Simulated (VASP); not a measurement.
# Au (Pm-3m) in VASP: single point with LDA

Aim: the single point of Au with LDA.

Program: VASP 6.6.1. These are calculated values, not measurements. Logs are shortened: lines on timing, memory, paths and dates and some standing lists are left out, and cuts for length are marked.

## Step 1: The cell of the first run

It takes space group Pm-3m (No. 221, cubic). Conventional cell: a = 4.136 Å, b = 4.136 Å, c = 4.136 Å, α = 90.00°, β = 90.00°, γ = 90.00°. Au (site symmetry m-3m) has 6 Au at 4.14 Å within 5.4 Å.

## Step 2: Single point, LDA

File INCAR:

```
ALGO = Normal
EDIFF = 1E-6
ENCUT = 500
GGA = CA
GGA_COMPAT = False
ISIF = 2
ISMEAR = 1
LASPH = True
LCHARG = True
LELF = True
LREAL = False
LVHAR = True
LWAVE = False
NBANDS = 12
NELM = 120
PREC = Accurate
SIGMA = 0.0179
```

File KPOINTS:

```
k-points
0
Gamma
  6 6 6
```

File POSCAR:

```
Au
1.0
    4.1358400000      0.0000000000      0.0000000000
    0.0000000000      4.1358400000      0.0000000000
    0.0000000000      0.0000000000      4.1358400000
Au
1
Direct
    0.5000000000      0.5000000000      0.5000000000
```

Potentials or basis: VASP PAW LDA potentials, release 64 (Au).

On the command line:

```
$ cat potpaw_LDA.64/Au/POTCAR > POTCAR
$ mpirun -np 1 vasp_std > vasp.out
```

OUTCAR:

```text
EDIFF = 1E-6
   ENCUT = 500
   GGA = CA
   ISIF = 2
   ISMEAR = 1
   LASPH = True
   LREAL = False
   NELM = 120
   PREC = Accurate

 ion  position               nearest neighbor table
   1  0.500  0.500  0.500-

  LATTYP: Found a simple cubic cell.
 ALAT       =     4.1358400000

  Lattice vectors:

 A1 = (   4.1358400000,   0.0000000000,   0.0000000000)
 A2 = (   0.0000000000,   4.1358400000,   0.0000000000)
 A3 = (   0.0000000000,   0.0000000000,   4.1358400000)

Analysis of symmetry for initial positions (statically):
=====================================================================
 Subroutine PRICEL returns:
 Original cell was already a primitive cell.

 Routine SETGRP: Setting up the symmetry group for a
 simple cubic supercell.

 Subroutine GETGRP returns: Found 48 space group operations
[... 9 lines left out ...]

 Routine SETGRP: Setting up the symmetry group for a
 simple cubic supercell.

 Subroutine GETGRP returns: Found 48 space group operations
[... 11 lines left out ...]
                                     Primitive cell

  volume of cell :      70.7443

  direct lattice vectors                    reciprocal lattice vectors
     4.135840000  0.000000000  0.000000000     0.241788851  0.000000000  0.000000000
     0.000000000  4.135840000  0.000000000     0.000000000  0.241788851  0.000000000
     0.000000000  0.000000000  4.135840000     0.000000000  0.000000000  0.241788851

  length of vectors
     4.135840000  4.135840000  4.135840000     0.241788851  0.241788851  0.241788851

  position of ions in fractional coordinates (direct lattice)
     0.500000000  0.500000000  0.500000000

  ion indices of the primitive-cell ions
   primitive index   ion index
                 1           1

----------------------------------------------------------------------------------------

 KPOINTS: k-points

Automatic generation of k-mesh.
 Grid dimensions read from file:
 generate k-points for:    6    6    6

 Generating k-lattice:

  Cartesian coordinates                     Fractional coordinates (reciprocal lattice)
     0.040298142  0.000000000  0.000000000     0.166666667  0.000000000  0.000000000
     0.000000000  0.040298142  0.000000000     0.000000000  0.166666667  0.000000000
     0.000000000  0.000000000  0.040298142     0.000000000  0.000000000  0.166666667

  Length of vectors
     0.040298142  0.040298142  0.040298142

  Shift w.r.t. Gamma in fractional coordinates (k-lattice)
     0.000000000  0.000000000  0.000000000

 Subroutine IBZKPT returns following result:
 ===========================================

 Found     20 irreducible k-points:

 Following reciprocal coordinates:
            Coordinates               Weight
  0.000000  0.000000  0.000000      1.000000
  0.166667  0.000000  0.000000      6.000000
  0.333333  0.000000  0.000000      6.000000
  0.500000  0.000000  0.000000      3.000000
  0.166667  0.166667  0.000000     12.000000
  0.333333  0.166667  0.000000     24.000000
[... 12 lines left out ...]
  0.500000  0.500000  0.333333      6.000000
  0.500000  0.500000  0.500000      1.000000
   k-points           NKPTS =     20   k-points in BZ     NKDIM =     20   number of bands    NBANDS=     12
   number of dos      NEDOS =    301   number of ions     NIONS =      1
   total plane-waves  NPLWV =  27000
   dimension x,y,z NGX =    30 NGY =   30 NGZ =   30
   dimension x,y,z NGXF=    60 NGYF=   60 NGZF=   60
   ions per type =               1
   NGX,Y,Z   is equivalent  to a cutoff of  12.06, 12.06, 12.06 a.u.
   NGXF,Y,Z  is equivalent  to a cutoff of  24.12, 24.12, 24.12 a.u.
 SYSTEM =  unknown system
   PREC   = accura    normal or accurate (medium, high low for compatibility)
   ISTART =      0    job   : 0-new  1-cont  2-samecut
   ICHARG =      2    charge: 1-file 2-atom 10-const
   ISPIN  =      1    spin polarized calculation?
   LNONCOLLINEAR =      F non collinear calculations
   LSORBIT =      F    spin-orbit coupling
   LASPH  =      T    aspherical Exc in radial PAW
   ENCUT  =  500.0 eV  36.75 Ry    6.06 a.u.   7.54  7.54  7.54*2*pi/ulx,y,z
   NELM   =    120;   NELMIN=  2; NELMDL= -5     # of ELM steps
   EDIFF  = 0.1E-05   stopping-criterion for ELM
   LREAL  =      F    real-space projection
   EDIFFG = 0.1E-04   stopping-criterion for IOM
   NSW    =      0    number of steps for IOM
   IBRION =     -1    ionic relax: 0-MD 1-quasi-New 2-CG
   NFREE  =      0    steps in history (QN), initial steepest desc. (CG)
   ISIF   =      2    stress and relaxation
   ISYM   =      2    0-nonsym 1-usesym 2-fastsym
   POTIM  = 0.5000    time-step for ionic-motion
   TEBEG  =    0.0;   TEEND  =   0.0 temperature during run
   PSTRESS=    0.0 pullay stress
   NELECT =      11.0000    total number of electrons
   NUPDOWN=      -1.0000    fix difference up-down
   EMIN   =  10.00;   EMAX   =-10.00  energy-range for DOS
   EFERMI =   0.00;   METHOD = LEGACY
   ISMEAR =     1;   SIGMA  =   0.02  broadening in eV -4-tet -1-fermi 0-gaus
   EFERMI_NEDOS =   21; number of points for ismear=-14 and -15
   IALGO  =     38    algorithm
   IMIX   =      4    mixing-type and parameters
     AMIX     =   0.40;   BMIX     =  1.00
     AMIX_MAG =   1.60;   BMIX_MAG =  1.00
  volume/ion in A,a.u.               =      70.74       477.41
  Fermi-wavevector in a.u.,A,eV,Ry     =   0.880323  1.663569 10.544085  0.774968
  Thomas-Fermi vector in A             =   2.000667
   LORBIT       =      0    0 simple, 1 ext, 2 COOP (PROOUT), +10 PAW based schemes
   GGA     = CA    functional components
   LHFCALC =     F    Hartree Fock is set to
   AEXX    =    0.0000 exact exchange contribution
   IVDW    =     0    specifies the selected vdW correction
   LEPSILON=     F    determine dielectric tensor
   LRPA    =     F    only Hartree local field effects (RPA)
 non-spin polarized calculation
 Methfessel and Paxton  Order N= 1 SIGMA  =   0.02
  energy-cutoff  :      500.00
  volume of cell :       70.74
 maximum number of plane-waves:      1856
   NGX = 15   NGY = 15   NGZ = 15

 number of electron      10.9999997 magnetization

 Free energy of the ion-electron system (eV)
  ---------------------------------------------------
  ext. energy  EPLUGINS =         0.00000000
  ---------------------------------------------------
  free energy    TOTEN  =        -0.85166965 eV

  energy without entropy =       -0.85176957  energy(sigma->0) =       -0.85170295

 E-fermi :  -2.8837     XC(G=0):  -6.1856

 val. band max:       -2.8975344789   @ k =   0.5000   0.1667   0.0000
 cond. band min:      -2.7593705680   @ k =   0.5000   0.1667   0.1667
 fundamental gap:      0.1381639109
 Fermi energy:        -2.8836956818

 k-point     1 :       0.0000    0.0000    0.0000
  band No.  band energies     occupation
      1      -4.5557      2.00000
      2      -4.4332      2.00000
      3      -4.4332      2.00000
      4      -4.0134      2.00000
      5      -4.0134      2.00000
      6      -4.0134      2.00000
      7       5.2518      0.00000
      8       5.2518      0.00000
      9       5.2518      0.00000
     10       6.2267      0.00000
     11       8.3991      0.00000
     12       8.3991      0.00000

 k-point     2 :       0.1667    0.0000    0.0000
  band No.  band energies     occupation
      1      -4.4503      2.00000
      2      -4.4255      2.00000
      3      -4.2551      2.00000
      4      -4.0441      2.00000
      5      -4.0441      2.00000
      6      -4.0108      2.00000
      7       3.2507      0.00000
      8       5.5000      0.00000
      9       5.5000      0.00000
     10       7.0318      0.00000
     11       8.5545      0.00000
     12      10.1985      0.00000

 k-point     3 :       0.3333    0.0000    0.0000
  band No.  band energies     occupation
      1      -4.4100      2.00000
      2      -4.3953      2.00000
      3      -4.1040      2.00000
      4      -4.1040      2.00000
      5      -4.0056      2.00000
      6      -3.5704      2.00000
      7       1.0878      0.00000
      8       6.1027      0.00000
      9       6.1027      0.00000
     10       7.7379      0.00000
     11       9.0250      0.00000
     12      10.4806      0.00000

 k-point     4 :       0.5000    0.0000    0.0000
  band No.  band energies     occupation
      1      -4.4023      2.00000
      2      -4.3716      2.00000
      3      -4.1333      2.00000
      4      -4.1333      2.00000
      5      -4.0030      2.00000
      6      -3.0246      2.00000
      7       0.0351      0.00000
      8       6.5004      0.00000
      9       6.5004      0.00000
     10       8.7313      0.00000
     11       8.9538      0.00000
     12       9.5892      0.00000

 k-point     5 :       0.1667    0.1667    0.0000
  band No.  band energies     occupation
      1      -4.4193      2.00000
      2      -4.3220      2.00000
      3      -4.1350      2.00000
      4      -4.0435      2.00000
      5      -4.0429      2.00000
      6      -4.0391      2.00000
      7       3.3052      0.00000
      8       3.7298      0.00000
      9       5.7490      0.00000
     10       7.8472      0.00000
     11       9.6526      0.00000
     12      10.6018      0.00000

 k-point     6 :       0.3333    0.1667    0.0000
  band No.  band energies     occupation
      1      -4.3949      2.00000
      2      -4.2614      2.00000
      3      -4.1544      2.00000
      4      -4.1001      2.00000
      5      -4.0348      2.00000
      6      -3.4282      2.00000
      7       1.3313      0.00000
      8       4.1530      0.00000
      9       6.3538      0.00000
     10       8.1548      0.00000
     11       8.6293      0.00000
     12      10.8423      0.00000

 k-point     7 :       0.5000    0.1667    0.0000
  band No.  band energies     occupation
      1      -4.3836      2.00000
      2      -4.2387      2.00000
      3      -4.1875      2.00000
      4      -4.1290      2.00000
      5      -4.0318      2.00000
      6      -2.8975      1.96569
      7       0.2907      0.00000
      8       4.6239      0.00000
      9       6.7536      0.00000
     10       7.3261      0.00000
     11       9.5627      0.00000
     12       9.5675      0.00000

 k-point     8 :       0.3333    0.3333    0.0000
  band No.  band energies     occupation
      1      -4.3728      2.00000
      2      -4.2466      2.00000
      3      -4.0941      2.00000
      4      -4.0904      2.00000
      5      -4.0576      2.00000
      6      -2.9147      2.03431
      7       1.8838      0.00000
      8       2.0313      0.00000
      9       6.3467      0.00000
     10       6.9595      0.00000
     11       9.1923      0.00000
     12      11.2658      0.00000
[... 106 lines left out ...]
 k-point    16 :       0.5000    0.5000    0.1667
  band No.  band energies     occupation
      1      -4.3252      2.00000
      2      -4.2310      2.00000
      3      -4.1632      2.00000
      4      -4.1632      2.00000
      5      -3.8939      2.00000
      6      -1.8779      0.00000
      7       1.6093      0.00000
      8       1.6093      0.00000
      9       4.8038      0.00000
     10       5.9359      0.00000
     11       9.0688      0.00000
     12       9.0688      0.00000

 k-point    17 :       0.3333    0.3333    0.3333
  band No.  band energies     occupation
      1      -4.2347      2.00000
      2      -4.2164      2.00000
      3      -4.2164      2.00000
      4      -4.0422      2.00000
      5      -4.0422      2.00000
      6      -2.2525      0.00000
      7       2.6784      0.00000
      8       2.8803      0.00000
      9       2.8803      0.00000
     10       6.5911      0.00000
     11       7.6676      0.00000
     12       7.6676      0.00000

 k-point    18 :       0.5000    0.3333    0.3333
  band No.  band energies     occupation
      1      -4.2684      2.00000
      2      -4.2547      2.00000
      3      -4.2145      2.00000
      4      -4.0387      2.00000
      5      -3.9545      2.00000
      6      -1.8285      0.00000
      7       1.7815      0.00000
      8       3.2107      0.00000
      9       3.2934      0.00000
     10       5.9119      0.00000
     11       6.8450      0.00000
     12       8.1035      0.00000

 k-point    19 :       0.5000    0.5000    0.3333
  band No.  band energies     occupation
      1      -4.3053      2.00000
      2      -4.2527      2.00000
      3      -4.2527      2.00000
      4      -3.9978      2.00000
      5      -3.8902      2.00000
      6      -1.4268      0.00000
      7       2.2066      0.00000
      8       2.2066      0.00000
      9       3.6621      0.00000
     10       5.4150      0.00000
     11       7.2686      0.00000
     12       7.2686      0.00000

 k-point    20 :       0.5000    0.5000    0.5000
  band No.  band energies     occupation
      1      -4.2953      2.00000
      2      -4.2953      2.00000
      3      -4.2953      2.00000
      4      -3.8884      2.00000
      5      -3.8884      2.00000
      6      -1.0380      0.00000
      7       2.6018      0.00000
      8       2.6018      0.00000
      9       2.6018      0.00000
     10       6.4608      0.00000
     11       6.4722      0.00000
     12       6.4722      0.00000

------------------------ aborting loop because EDIFF is reached ----------------------------------------

  FORCE on cell =-STRESS in cart. coord.  units (eV):
  Direction    XX          YY          ZZ          XY          YZ          ZX
  --------------------------------------------------------------------------------------
  -------------------------------------------------------------------------------------
  Total       -1.5647361     -1.5647361     -1.5647361      0.0000000      0.0000000     -0.0000000
  in kB      -35.4372888    -35.4372888    -35.4372888      0.0000000      0.0000000     -0.0000000
  external PRESSURE =     -35.4372888 kB  Pullay stress =       0.0000000 kB

 VOLUME and BASIS-vectors are now :
 -----------------------------------------------------------------------------
  energy-cutoff  :      500.00
  volume of cell :       70.74
      direct lattice vectors                 reciprocal lattice vectors
     4.135840000  0.000000000  0.000000000     0.241788851  0.000000000  0.000000000
     0.000000000  4.135840000  0.000000000     0.000000000  0.241788851  0.000000000
     0.000000000  0.000000000  4.135840000     0.000000000  0.000000000  0.241788851

 POSITION                                       TOTAL-FORCE (eV/Angst)
 -----------------------------------------------------------------------------------
      2.06792      2.06792      2.06792         0.000000      0.000000      0.000000
 -----------------------------------------------------------------------------------
    total drift:                                0.000000      0.000000      0.000000

  FREE ENERGIE OF THE ION-ELECTRON SYSTEM (eV)
  ---------------------------------------------------
  free  energy   TOTEN  =        -0.8516696452 eV

  energy  without entropy=       -0.8517695659  energy(sigma->0) =       -0.85170295
```

Wall time 19 s (1 thread of AMD EPYC 7R13, shared host); peak memory 0.12 GiB.

Results:

```yaml
Free_energy: -0.8517 eV
Pressure: -3.5 GPa
```

Caveat: spin-orbit coupling is left out, which moves the levels of the heavy elements.
